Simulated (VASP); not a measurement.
# Sr (R-3m) in VASP: further runs

Sr is run at these levels: LDA; tasks: single point.

Program: VASP 6.6.1. These are calculated values, not measurements. Logs are shortened: lines on timing, memory, paths and dates and some standing lists are left out, and cuts for length are marked.

## Step 1: The cell of the first run

Symmetry: R-3m, No. 166, trigonal system. Conventional cell: a = 4.324 Å, b = 4.324 Å, c = 10.434 Å, α = 90.00°, β = 90.00°, γ = 120.00°. Sr (site symmetry -3m) has 12 Sr at 4.28 to 4.32 Å within 5.6 Å.

## Step 2: Single point, LDA (equal xy, yz and zx shear strains of -1 %)

Input file INCAR:

```
PREC = Accurate
ENCUT = 520
EDIFF = 1E-6
ISMEAR = -1
SIGMA = 0.08
LREAL = F
LASPH = T
NELM = 100
ALGO = Normal
ISIF = 2
LWAVE = F
LCHARG = T
GGA = CA
LELF = T
LVHAR = T
NBANDS = 11
```

Input file KPOINTS:

```
Automatic mesh
0
Gamma
  10 10 10
```

Input file POSCAR:

```
Sr
1.0
   -0.0304235000      3.0271382500      3.0271382500
    3.0271382500     -0.0304235000      3.0271382500
    3.0271382500      3.0271382500     -0.0304235000
Sr
1
Direct
    0.0000000000      0.0000000000      0.0000000000
```

Potentials or basis: VASP PAW LDA potentials, release 64 (Sr_sv).

Launch:

```
$ cat potpaw_LDA.64/Sr_sv/POTCAR > POTCAR
$ mpirun -np 1 vasp_std > vasp.out
```

OUTCAR:

```text
PREC = Accurate
   ENCUT = 520
   EDIFF = 1E-6
   ISMEAR = -1
   LREAL = F
   LASPH = T
   NELM = 100
   ISIF = 2
   GGA = CA

 ion  position               nearest neighbor table
   1  0.000  0.000  0.000-

  LATTYP: Found a trigonal (rhomboedric) cell.
 ALAT       =     4.2811280708
 COS(alpha) =     0.4899250057

  Lattice vectors:

 A1 = (  -0.0304235000,   3.0271382500,   3.0271382500)
 A2 = (   3.0271382500,  -0.0304235000,   3.0271382500)
 A3 = (   3.0271382500,   3.0271382500,  -0.0304235000)

Analysis of symmetry for initial positions (statically):
=====================================================================
 Subroutine PRICEL returns:
 Original cell was already a primitive cell.

 Routine SETGRP: Setting up the symmetry group for a
 trigonal (rhombohedral) supercell.

 Subroutine GETGRP returns: Found 12 space group operations
 (whereof 12 operations were pure point group operations)
 out of a pool of 12 trial point group operations.

The static configuration has the point symmetry D_3d.

Analysis of symmetry for dynamics (positions and initial velocities):
=====================================================================
 Subroutine PRICEL returns:
 Original cell was already a primitive cell.

 Routine SETGRP: Setting up the symmetry group for a
 trigonal (rhombohedral) supercell.

 Subroutine GETGRP returns: Found 12 space group operations
 (whereof 12 operations were pure point group operations)
 out of a pool of 12 trial point group operations.

The dynamic configuration has the point symmetry D_3d.

 Subroutine INISYM returns: Found 12 space group operations
 (whereof 12 operations are pure point group operations),
 and found     1 'primitive' translations

----------------------------------------------------------------------------------------

                                     Primitive cell

  volume of cell :      56.3151

  direct lattice vectors                    reciprocal lattice vectors
    -0.030423500  3.027138250  3.027138250    -0.162703091  0.164354899  0.164354899
     3.027138250 -0.030423500  3.027138250     0.164354899 -0.162703091  0.164354899
     3.027138250  3.027138250 -0.030423500     0.164354899  0.164354899 -0.162703091

  length of vectors
     4.281128071  4.281128071  4.281128071     0.283720569  0.283720569  0.283720569

  position of ions in fractional coordinates (direct lattice)
     0.000000000  0.000000000  0.000000000

  ion indices of the primitive-cell ions
   primitive index   ion index
                 1           1

----------------------------------------------------------------------------------------

 KPOINTS: Automatic mesh

Automatic generation of k-mesh.
 Grid dimensions read from file:
 generate k-points for:   10   10   10

 Generating k-lattice:

  Cartesian coordinates                     Fractional coordinates (reciprocal lattice)
    -0.016270309  0.016435490  0.016435490     0.100000000  0.000000000 -0.000000000
     0.016435490 -0.016270309  0.016435490     0.000000000  0.100000000 -0.000000000
     0.016435490  0.016435490 -0.016270309     0.000000000  0.000000000  0.100000000

  Length of vectors
     0.028372057  0.028372057  0.028372057

  Shift w.r.t. Gamma in fractional coordinates (k-lattice)
     0.000000000  0.000000000  0.000000000

 Subroutine IBZKPT returns following result:
 ===========================================

 Found    116 irreducible k-points:

 Following reciprocal coordinates:
            Coordinates               Weight
  0.000000  0.000000  0.000000      1.000000
  0.100000 -0.000000 -0.000000      6.000000
  0.200000 -0.000000 -0.000000      6.000000
  0.300000 -0.000000 -0.000000      6.000000
  0.400000 -0.000000 -0.000000      6.000000
  0.500000  0.000000 -0.000000      3.000000
[... 16 lines left out ...]
  0.300000  0.300000 -0.000000      6.000000
  0.400000  0.300000 -0.000000     12.000000
 [... further k-points ...]
   k-points           NKPTS =    116   k-points in BZ     NKDIM =    116   number of bands    NBANDS=     11
   number of dos      NEDOS =    301   number of ions     NIONS =      1
   total plane-waves  NPLWV =  32768
   dimension x,y,z NGX =    32 NGY =   32 NGZ =   32
   dimension x,y,z NGXF=    64 NGYF=   64 NGZF=   64
   ions per type =               1
   NGX,Y,Z   is equivalent  to a cutoff of  12.43, 12.43, 12.43 a.u.
   NGXF,Y,Z  is equivalent  to a cutoff of  24.85, 24.85, 24.85 a.u.
 SYSTEM =  unknown system
   PREC   = accura    normal or accurate (medium, high low for compatibility)
   ISTART =      0    job   : 0-new  1-cont  2-samecut
   ICHARG =      2    charge: 1-file 2-atom 10-const
   ISPIN  =      1    spin polarized calculation?
   LNONCOLLINEAR =      F non collinear calculations
   LSORBIT =      F    spin-orbit coupling
   LASPH  =      T    aspherical Exc in radial PAW
   ENCUT  =  520.0 eV  38.22 Ry    6.18 a.u.   7.96  7.96  7.96*2*pi/ulx,y,z
   NELM   =    100;   NELMIN=  2; NELMDL= -5     # of ELM steps
   EDIFF  = 0.1E-05   stopping-criterion for ELM
   LREAL  =      F    real-space projection
   EDIFFG = 0.1E-04   stopping-criterion for IOM
   NSW    =      0    number of steps for IOM
   IBRION =     -1    ionic relax: 0-MD 1-quasi-New 2-CG
   NFREE  =      0    steps in history (QN), initial steepest desc. (CG)
   ISIF   =      2    stress and relaxation
   ISYM   =      2    0-nonsym 1-usesym 2-fastsym
   POTIM  = 0.5000    time-step for ionic-motion
   TEBEG  =    0.0;   TEEND  =   0.0 temperature during run
   PSTRESS=    0.0 pullay stress
   NELECT =      10.0000    total number of electrons
   NUPDOWN=      -1.0000    fix difference up-down
   EMIN   =  10.00;   EMAX   =-10.00  energy-range for DOS
   EFERMI =   0.00;   METHOD = LEGACY
   ISMEAR =    -1;   SIGMA  =   0.08  broadening in eV -4-tet -1-fermi 0-gaus
   EFERMI_NEDOS =   21; number of points for ismear=-14 and -15
   IALGO  =     38    algorithm
   IMIX   =      4    mixing-type and parameters
     AMIX     =   0.40;   BMIX     =  1.00
     AMIX_MAG =   1.60;   BMIX_MAG =  1.00
  volume/ion in A,a.u.               =      56.32       380.03
  Fermi-wavevector in a.u.,A,eV,Ry     =   0.920167  1.738863 11.520147  0.846707
  Thomas-Fermi vector in A             =   2.045442
   LORBIT       =      0    0 simple, 1 ext, 2 COOP (PROOUT), +10 PAW based schemes
   GGA     = CA    functional components
   LHFCALC =     F    Hartree Fock is set to
   AEXX    =    0.0000 exact exchange contribution
   IVDW    =     0    specifies the selected vdW correction
   LEPSILON=     F    determine dielectric tensor
   LRPA    =     F    only Hartree local field effects (RPA)
 non-spin polarized calculation
  energy-cutoff  :      520.00
  volume of cell :       56.32
 maximum number of plane-waves:      1536
   NGX = 15   NGY = 15   NGZ = 15

 number of electron      10.0000000 magnetization

 Free energy of the ion-electron system (eV)
  ---------------------------------------------------
  ext. energy  EPLUGINS =         0.00000000
  ---------------------------------------------------
  free energy    TOTEN  =        -1.86761095 eV

  energy without entropy =       -1.83967150  energy(sigma->0) =       -1.85364123

 E-fermi :   1.3438     XC(G=0):  -7.4833

 val. band max:        1.3305399025   @ k =  -0.3000   0.4000   0.1000
 cond. band min:       1.3439610424   @ k =  -0.4000   0.3000   0.0000
 fundamental gap:      0.0134211399
 Fermi energy:         1.3438398214

 k-point     1 :       0.0000    0.0000    0.0000
  band No.  band energies     occupation
      1     -35.1670      2.00000
      2     -17.1545      2.00000
      3     -17.1545      2.00000
      4     -17.1528      2.00000
      5      -2.2843      2.00000
      6       3.5120      0.00000
      7       3.5120      0.00000
      8       3.6321      0.00000
      9       4.9681      0.00000
     10       4.9681      0.00000
     11       8.4418      0.00000

 k-point     2 :       0.1000   -0.0000   -0.0000
  band No.  band energies     occupation
      1     -35.1658      2.00000
      2     -17.1722      2.00000
      3     -17.1568      2.00000
      4     -17.1555      2.00000
      5      -2.1275      2.00000
      6       3.3008      0.00000
      7       3.5782      0.00000
      8       3.6937      0.00000
      9       4.8814      0.00000
     10       4.8859      0.00000
     11       8.8232      0.00000

 k-point     3 :       0.2000   -0.0000   -0.0000
  band No.  band energies     occupation
      1     -35.1627      2.00000
      2     -17.2185      2.00000
      3     -17.1626      2.00000
      4     -17.1621      2.00000
      5      -1.6786      2.00000
      6       2.8051      0.00000
      7       3.6680      0.00000
      8       3.7937      0.00000
      9       4.8244      0.00000
     10       4.8409      0.00000
     11       8.4917      0.00000

 k-point     4 :       0.3000   -0.0000   -0.0000
  band No.  band energies     occupation
      1     -35.1588      2.00000
      2     -17.2749      2.00000
      3     -17.1701      2.00000
      4     -17.1699      2.00000
      5      -1.0072      2.00000
      6       2.2528      0.00002
      7       3.5803      0.00000
      8       3.7039      0.00000
      9       5.1260      0.00000
     10       5.1701      0.00000
     11       7.6018      0.00000
[... 239 lines left out ...]
 k-point    22 :      -0.2000    0.2000    0.0000
  band No.  band energies     occupation
      1     -35.1575      2.00000
      2     -17.2636      2.00000
      3     -17.2062      2.00000
      4     -17.1694      2.00000
      5      -0.7659      2.00000
      6       2.3400      0.00001
      7       3.0257      0.00000
      8       4.1252      0.00000
      9       4.3963      0.00000
     10       5.8052      0.00000
     11       7.8756      0.00000

 k-point    23 :       0.3000    0.3000   -0.0000
  band No.  band energies     occupation
      1     -35.1558      2.00000
      2     -17.2706      2.00000
      3     -17.1997      2.00000
      4     -17.1968      2.00000
      5      -0.5903      2.00000
      6       2.1346      0.00010
      7       2.9846      0.00000
      8       4.4963      0.00000
      9       4.5697      0.00000
     10       5.5841      0.00000
     11       9.0206      0.00000

 k-point    24 :       0.4000    0.3000   -0.0000
  band No.  band energies     occupation
      1     -35.1533      2.00000
      2     -17.2953      2.00000
      3     -17.2127      2.00000
      4     -17.2043      2.00000
      5      -0.0331      2.00000
      6       1.9194      0.00150
      7       2.6326      0.00000
      8       4.7083      0.00000
      9       4.9825      0.00000
     10       5.8921      0.00000
     11       7.4548      0.00000

 [... further k-points ...]

------------------------ aborting loop because EDIFF is reached ----------------------------------------

  FORCE on cell =-STRESS in cart. coord.  units (eV):
  Direction    XX          YY          ZZ          XY          YZ          ZX
  --------------------------------------------------------------------------------------
  -------------------------------------------------------------------------------------
  Total       -0.5464172     -0.5464172     -0.5464172      0.0320910      0.0320910      0.0320910
  in kB      -15.5456948    -15.5456948    -15.5456948      0.9129953      0.9129953      0.9129953
  external PRESSURE =     -15.5456948 kB  Pullay stress =       0.0000000 kB

 VOLUME and BASIS-vectors are now :
 -----------------------------------------------------------------------------
  energy-cutoff  :      520.00
  volume of cell :       56.32
      direct lattice vectors                 reciprocal lattice vectors
    -0.030423500  3.027138250  3.027138250    -0.162703091  0.164354899  0.164354899
     3.027138250 -0.030423500  3.027138250     0.164354899 -0.162703091  0.164354899
     3.027138250  3.027138250 -0.030423500     0.164354899  0.164354899 -0.162703091

 POSITION                                       TOTAL-FORCE (eV/Angst)
 -----------------------------------------------------------------------------------
      0.00000      0.00000      0.00000        -0.000000      0.000000      0.000000
 -----------------------------------------------------------------------------------
    total drift:                                0.000000      0.000000      0.000000

  FREE ENERGIE OF THE ION-ELECTRON SYSTEM (eV)
  ---------------------------------------------------
  free  energy   TOTEN  =        -1.8676109536 eV

  energy  without entropy=       -1.8396714982  energy(sigma->0) =       -1.85364123
```

It took 14 s on 1 thread of Intel Xeon 8481C, shared host; peak memory 0.2 GiB.

Results:

```yaml
Free_energy: -1.8676 eV
Pressure: -1.6 GPa
Band_gap_on_the_k_mesh: zero (bands 5 and 6 overlap by 0.08 eV)
```

Stress tensor (GPa, compression positive):
```
-1.55  0.09  0.09
 0.09 -1.55  0.09
 0.09  0.09 -1.55
```

Caveat: the cell differs from its parent crystal (equal xy, yz and zx shear strains of -1 %).

## Step 3: Single point, LDA (equal xy, yz and zx shear strains of +1 %)

Input file INCAR:

```
SYSTEM = Sr
PREC = Accurate
ENCUT = 520
EDIFF = 1E-7
ISMEAR = -1
SIGMA = 0.08
LREAL = .FALSE.
LASPH = .TRUE.
NELM = 100
ALGO = Normal
ISIF = 2
LWAVE = .FALSE.
LCHARG = .FALSE.
GGA = CA
NBANDS = 11
```

Input file KPOINTS:

```
regular mesh
0
G
  10 10 10
  0 0 0
```

Input file POSCAR:

```
Sr
1.0
    0.0304235000      3.0575617500      3.0575617500
    3.0575617500      0.0304235000      3.0575617500
    3.0575617500      3.0575617500      0.0304235000
Sr
1
Direct
    0.0000000000      0.0000000000      0.0000000000
```

Potentials or basis: VASP PAW LDA potentials, release 64 (Sr_sv).

Launch:

```
$ cat potpaw_LDA.64/Sr_sv/POTCAR > POTCAR
$ mpirun -np 1 vasp_std > vasp.out
```

It took 31 s on 1 thread of Intel Xeon 8481C, shared host; peak memory 0.2 GiB.

It converged, with:

| Item | Value |
| --- | --- |
| Free energy | -1.8676 eV |
| Pressure | -1.6 GPa |
| Band gap on the k mesh | zero (bands 5 and 6 overlap by 0.08 eV) |

Stress tensor (GPa, compression positive):
```
-1.56 -0.09 -0.09
-0.09 -1.56 -0.09
-0.09 -0.09 -1.56
```

Levels at points of the mesh, in eV from the Fermi level:
```tsv
k point	band 1	band 2	band 3	band 4	band 5	band 6	band 7	band 8	band 9	band 10
(0.00, 0.00, 0.00)	-36.51	-18.50	-18.50	-18.50	-3.63	2.13	2.25	2.25	3.62	3.62
(0.50, 0.00, 0.00)	-36.50	-18.68	-18.52	-18.52	-1.15	0.12	2.00	2.12	4.60	4.68
(0.50, 0.50, 0.00)	-36.49	-18.67	-18.57	-18.56	-0.64	0.30	1.04	4.64	4.92	4.93
(0.50, 0.50, 0.50)	-36.50	-18.68	-18.52	-18.52	-1.21	0.05	2.10	2.10	4.62	4.62
```

Caveat: the cell differs from its parent crystal (equal xy, yz and zx shear strains of +1 %).

The gap in the log of VASP goes by the Fermi energy; the results here count the filled bands.